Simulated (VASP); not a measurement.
# TiC (Fm-3m) in VASP: single point with LDA

Aim: the single point of TiC with LDA.

Everything below comes from runs of VASP 6.6.1. Logs are shortened: lines on timing, memory, paths and dates and some standing lists are left out, and cuts for length are marked.

**1. The cell of the first run**

It takes space group Fm-3m (No. 225, cubic). Conventional cell: a = 4.261 Å, b = 4.261 Å, c = 4.261 Å, α = 90.00°, β = 90.00°, γ = 90.00°. Ti (site symmetry m-3m) has 6 C at 2.13 Å within 2.8 Å. Within 2.8 Å of C (site symmetry m-3m) lie 6 Ti at 2.13 Å.

**2. Single point, LDA**

INCAR reads:

```
SYSTEM = TiC
PREC = Accurate ; ENCUT = 600
EDIFF = 1E-6 ; ISMEAR = 0
SIGMA = 0.1 ; LREAL = .FALSE.
LASPH = .TRUE. ; NELM = 120
ALGO = Normal ; ISIF = 2
LWAVE = .FALSE. ; LCHARG = .FALSE.
GGA = CA ; NBANDS = 15
GGA_COMPAT = .FALSE.
```

KPOINTS reads:

```
regular mesh
0
G
  8 8 8
  0 0 0
```

POSCAR reads:

```
TiC
1.0
    0.0000000000      2.1303899794      2.1303899794
    2.1303899794      0.0000000000      2.1303899794
    2.1303899794      2.1303899794      0.0000000000
Ti C
1 1
Direct
    0.0000000000      0.0000000000      0.0000000000
    0.5000000000      0.5000000000      0.5000000000
```

Potentials or basis: VASP PAW LDA potentials, release 64 (Ti_sv, C).

Started as:

```sh
$ cat potpaw_LDA.64/Ti_sv/POTCAR potpaw_LDA.64/C/POTCAR > POTCAR
$ mpirun -np 1 vasp_std > vasp.out
```

OUTCAR:

```text
SYSTEM = TiC
   PREC = Accurate
   ENCUT = 600
   EDIFF = 1E-6
   ISMEAR = 0
   LREAL = .FALSE.
   LASPH = .TRUE.
   NELM = 120
   ISIF = 2
   GGA = CA

 ion  position               nearest neighbor table
   1  0.000  0.000  0.000-   2 2.13   2 2.13   2 2.13   2 2.13   2 2.13   2 2.13
   2  0.500  0.500  0.500-   1 2.13   1 2.13   1 2.13   1 2.13   1 2.13   1 2.13

  LATTYP: Found a face centered cubic cell.
 ALAT       =     4.2607799588

  Lattice vectors:

 A1 = (   0.0000000000,   2.1303899794,   2.1303899794)
 A2 = (   2.1303899794,   0.0000000000,   2.1303899794)
 A3 = (   2.1303899794,   2.1303899794,   0.0000000000)

Analysis of symmetry for initial positions (statically):
=====================================================================
 Subroutine PRICEL returns:
 Original cell was already a primitive cell.

 Routine SETGRP: Setting up the symmetry group for a
 face centered cubic supercell.

 Subroutine GETGRP returns: Found 48 space group operations
 (whereof 48 operations were pure point group operations)
 out of a pool of 48 trial point group operations.

The static configuration has the point symmetry O_h .

Analysis of symmetry for dynamics (positions and initial velocities):
=====================================================================
 Subroutine PRICEL returns:
 Original cell was already a primitive cell.

 Routine SETGRP: Setting up the symmetry group for a
 face centered cubic supercell.

 Subroutine GETGRP returns: Found 48 space group operations
 (whereof 48 operations were pure point group operations)
 out of a pool of 48 trial point group operations.

The dynamic configuration has the point symmetry O_h .

 Subroutine INISYM returns: Found 48 space group operations
 (whereof 48 operations are pure point group operations),
 and found     1 'primitive' translations

----------------------------------------------------------------------------------------

                                     Primitive cell

  volume of cell :      19.3378

  direct lattice vectors                    reciprocal lattice vectors
     0.000000000  2.130389979  2.130389979    -0.234698813  0.234698813  0.234698813
     2.130389979  0.000000000  2.130389979     0.234698813 -0.234698813  0.234698813
     2.130389979  2.130389979  0.000000000     0.234698813  0.234698813 -0.234698813

  length of vectors
     3.012826402  3.012826402  3.012826402     0.406510269  0.406510269  0.406510269

  position of ions in fractional coordinates (direct lattice)
     0.000000000  0.000000000  0.000000000
     0.500000000  0.500000000  0.500000000

  ion indices of the primitive-cell ions
   primitive index   ion index
                 1           1
                 2           2

----------------------------------------------------------------------------------------

 KPOINTS: regular mesh

Automatic generation of k-mesh.
 Grid dimensions read from file:
 generate k-points for:    8    8    8

 Generating k-lattice:

  Cartesian coordinates                     Fractional coordinates (reciprocal lattice)
    -0.029337352  0.029337352  0.029337352     0.125000000  0.000000000  0.000000000
     0.029337352 -0.029337352  0.029337352     0.000000000  0.125000000  0.000000000
     0.029337352  0.029337352 -0.029337352     0.000000000  0.000000000  0.125000000

  Length of vectors
     0.050813784  0.050813784  0.050813784

  Shift w.r.t. Gamma in fractional coordinates (k-lattice)
     0.000000000  0.000000000  0.000000000

 Subroutine IBZKPT returns following result:
 ===========================================

 Found     29 irreducible k-points:

 Following reciprocal coordinates:
            Coordinates               Weight
  0.000000  0.000000  0.000000      1.000000
  0.125000  0.000000  0.000000      8.000000
  0.250000  0.000000  0.000000      8.000000
  0.375000  0.000000  0.000000      8.000000
  0.500000  0.000000  0.000000      4.000000
  0.125000  0.125000  0.000000      6.000000
[... 16 lines left out ...]
  0.500000  0.250000  0.125000     48.000000
 -0.375000  0.250000  0.125000     24.000000
 [... further k-points ...]
   k-points           NKPTS =     29   k-points in BZ     NKDIM =     29   number of bands    NBANDS=     15
   number of dos      NEDOS =    301   number of ions     NIONS =      2
   total plane-waves  NPLWV =  13824
   dimension x,y,z NGX =    24 NGY =   24 NGZ =   24
   dimension x,y,z NGXF=    48 NGYF=   48 NGZF=   48
   ions per type =               1   1
   NGX,Y,Z   is equivalent  to a cutoff of  13.24, 13.24, 13.24 a.u.
   NGXF,Y,Z  is equivalent  to a cutoff of  26.49, 26.49, 26.49 a.u.
 SYSTEM =  TiC
   PREC   = accura    normal or accurate (medium, high low for compatibility)
   ISTART =      0    job   : 0-new  1-cont  2-samecut
   ICHARG =      2    charge: 1-file 2-atom 10-const
   ISPIN  =      1    spin polarized calculation?
   LNONCOLLINEAR =      F non collinear calculations
   LSORBIT =      F    spin-orbit coupling
   LASPH  =      T    aspherical Exc in radial PAW
   ENCUT  =  600.0 eV  44.10 Ry    6.64 a.u.   6.02  6.02  6.02*2*pi/ulx,y,z
   NELM   =    120;   NELMIN=  2; NELMDL= -5     # of ELM steps
   EDIFF  = 0.1E-05   stopping-criterion for ELM
   LREAL  =      F    real-space projection
   EDIFFG = 0.1E-04   stopping-criterion for IOM
   NSW    =      0    number of steps for IOM
   IBRION =     -1    ionic relax: 0-MD 1-quasi-New 2-CG
   NFREE  =      0    steps in history (QN), initial steepest desc. (CG)
   ISIF   =      2    stress and relaxation
   ISYM   =      2    0-nonsym 1-usesym 2-fastsym
   POTIM  = 0.5000    time-step for ionic-motion
   TEBEG  =    0.0;   TEEND  =   0.0 temperature during run
   PSTRESS=    0.0 pullay stress
   NELECT =      16.0000    total number of electrons
   NUPDOWN=      -1.0000    fix difference up-down
   EMIN   =  10.00;   EMAX   =-10.00  energy-range for DOS
   EFERMI =   0.00;   METHOD = LEGACY
   ISMEAR =     0;   SIGMA  =   0.10  broadening in eV -4-tet -1-fermi 0-gaus
   EFERMI_NEDOS =   21; number of points for ismear=-14 and -15
   IALGO  =     38    algorithm
   IMIX   =      4    mixing-type and parameters
     AMIX     =   0.40;   BMIX     =  1.00
     AMIX_MAG =   1.60;   BMIX_MAG =  1.00
  volume/ion in A,a.u.               =       9.67        65.25
  Fermi-wavevector in a.u.,A,eV,Ry     =   1.536900  2.904321 32.137815  2.362063
  Thomas-Fermi vector in A             =   2.643484
   LORBIT       =      0    0 simple, 1 ext, 2 COOP (PROOUT), +10 PAW based schemes
   GGA     = CA    functional components
   LHFCALC =     F    Hartree Fock is set to
   AEXX    =    0.0000 exact exchange contribution
   IVDW    =     0    specifies the selected vdW correction
   LEPSILON=     F    determine dielectric tensor
   LRPA    =     F    only Hartree local field effects (RPA)
 non-spin polarized calculation
 Gauss-broadening in eV      SIGMA  =   0.10
  energy-cutoff  :      600.00
  volume of cell :       19.34
 maximum number of plane-waves:       660
   NGX = 13   NGY = 13   NGZ = 13

 number of electron      16.0000003 magnetization

 Free energy of the ion-electron system (eV)
  ---------------------------------------------------
  ext. energy  EPLUGINS =         0.00000000
  ---------------------------------------------------
  free energy    TOTEN  =       -20.53787849 eV

  energy without entropy =      -20.53616885  energy(sigma->0) =      -20.53702367

 E-fermi :   9.7781     XC(G=0): -13.2316

 val. band max:        9.6148497419   @ k =   0.3750   0.3750   0.0000
 cond. band min:       9.7854521792   @ k =   0.1250   0.1250   0.0000
 fundamental gap:      0.1706024374
 Fermi energy:         9.7780684704

 k-point     1 :       0.0000    0.0000    0.0000
  band No.  band energies     occupation
      1     -45.9121      2.00000
      2     -22.2886      2.00000
      3     -22.2886      2.00000
      4     -22.2886      2.00000
      5      -2.6039      2.00000
      6      10.4737      0.00000
      7      10.4737      0.00000
      8      10.4737      0.00000
      9      11.5825      0.00000
     10      11.5825      0.00000
     11      11.5825      0.00000
     12      11.6457      0.00000
     13      11.6457      0.00000
     14      21.1785      0.00000
     15      24.0727      0.00000

 k-point     2 :       0.1250    0.0000    0.0000
  band No.  band energies     occupation
      1     -45.8981      2.00000
      2     -22.3826      2.00000
      3     -22.2972      2.00000
      4     -22.2972      2.00000
      5      -2.2306      2.00000
      6       9.1417      2.00000
      7       9.5100      1.99985
      8       9.5100      1.99985
      9      10.9367      0.00000
     10      10.9367      0.00000
     11      12.1831      0.00000
     12      13.7992      0.00000
     13      13.7992      0.00000
     14      21.6774      0.00000
     15      24.2368      0.00000

 k-point     3 :       0.2500    0.0000    0.0000
  band No.  band energies     occupation
      1     -45.8639      2.00000
      2     -22.6042      2.00000
      3     -22.3178      2.00000
      4     -22.3178      2.00000
      5      -1.2054      2.00000
      6       7.0168      2.00000
      7       8.0326      2.00000
      8       8.0326      2.00000
      9      11.6407      0.00000
     10      11.6407      0.00000
     11      12.8154      0.00000
     12      15.9999      0.00000
     13      15.9999      0.00000
     14      21.5068      0.00000
     15      24.7676      0.00000

 k-point     4 :       0.3750    0.0000    0.0000
  band No.  band energies     occupation
      1     -45.8294      2.00000
      2     -22.8189      2.00000
      3     -22.3383      2.00000
      4     -22.3383      2.00000
      5       0.2000      2.00000
      6       4.9578      2.00000
      7       7.0919      2.00000
      8       7.0919      2.00000
      9      12.4918      0.00000
     10      12.4918      0.00000
     11      13.6043      0.00000
     12      17.7536      0.00000
     13      17.7536      0.00000
     14      19.5544      0.00000
     15      26.1389      0.00000
[... 307 lines left out ...]
 k-point    22 :       0.3750    0.2500    0.1250
  band No.  band energies     occupation
      1     -45.8383      2.00000
      2     -22.6474      2.00000
      3     -22.4328      2.00000
      4     -22.3511      2.00000
      5      -0.6087      2.00000
      6       6.0585      2.00000
      7       7.8383      2.00000
      8       8.0316      2.00000
      9      10.9429      0.00000
     10      12.7182      0.00000
     11      13.8058      0.00000
     12      14.4559      0.00000
     13      17.2844      0.00000
     14      22.8954      0.00000
     15      24.0917      0.00000

 k-point    23 :       0.5000    0.2500    0.1250
  band No.  band energies     occupation
      1     -45.8106      2.00000
      2     -22.7620      2.00000
      3     -22.4918      2.00000
      4     -22.3816      2.00000
      5       0.3018      2.00000
      6       5.2438      2.00000
      7       6.9922      2.00000
      8       7.4478      2.00000
      9      11.7597      0.00000
     10      13.1029      0.00000
     11      13.8909      0.00000
     12      15.5143      0.00000
     13      17.6826      0.00000
     14      21.8373      0.00000
     15      24.4028      0.00000

 k-point    24 :      -0.3750    0.2500    0.1250
  band No.  band energies     occupation
      1     -45.7991      2.00000
      2     -22.8118      2.00000
      3     -22.5074      2.00000
      4     -22.4000      2.00000
      5       0.7642      2.00000
      6       4.8229      2.00000
      7       6.7345      2.00000
      8       7.2152      2.00000
      9      12.5722      0.00000
     10      12.7230      0.00000
     11      13.8435      0.00000
     12      16.7094      0.00000
     13      17.0686      0.00000
     14      21.2231      0.00000
     15      24.5626      0.00000

 [... further k-points ...]

------------------------ aborting loop because EDIFF is reached ----------------------------------------

  FORCE on cell =-STRESS in cart. coord.  units (eV):
  Direction    XX          YY          ZZ          XY          YZ          ZX
  --------------------------------------------------------------------------------------
  -------------------------------------------------------------------------------------
  Total        0.0743097      0.0743097      0.0743097     -0.0000000     -0.0000000      0.0000000
  in kB        6.1567112      6.1567112      6.1567112     -0.0000000     -0.0000000      0.0000000
  external PRESSURE =       6.1567112 kB  Pullay stress =       0.0000000 kB

 VOLUME and BASIS-vectors are now :
 -----------------------------------------------------------------------------
  energy-cutoff  :      600.00
  volume of cell :       19.34
      direct lattice vectors                 reciprocal lattice vectors
     0.000000000  2.130389979  2.130389979    -0.234698813  0.234698813  0.234698813
     2.130389979  0.000000000  2.130389979     0.234698813 -0.234698813  0.234698813
     2.130389979  2.130389979  0.000000000     0.234698813  0.234698813 -0.234698813

 POSITION                                       TOTAL-FORCE (eV/Angst)
 -----------------------------------------------------------------------------------
      0.00000      0.00000      0.00000        -0.000000     -0.000000     -0.000000
      2.13039      2.13039      2.13039         0.000000      0.000000      0.000000
 -----------------------------------------------------------------------------------
    total drift:                                0.000000     -0.000000     -0.000000

  FREE ENERGIE OF THE ION-ELECTRON SYSTEM (eV)
  ---------------------------------------------------
  free  energy   TOTEN  =       -20.5378784911 eV

  energy  without entropy=      -20.5361688496  energy(sigma->0) =      -20.53702367
```

Run time: 10 s. Hardware: 1 thread of Intel Xeon 8481C, shared host; peak memory 0.13 GiB.

Results:

```yaml
Free_energy: -20.5379 eV
Pressure: 0.6 GPa
Band_gap_on_the_k_mesh: zero (bands 8 and 9 overlap by 1.06 eV)
```

The gap in the log of VASP goes by the Fermi energy; the results here count the filled bands.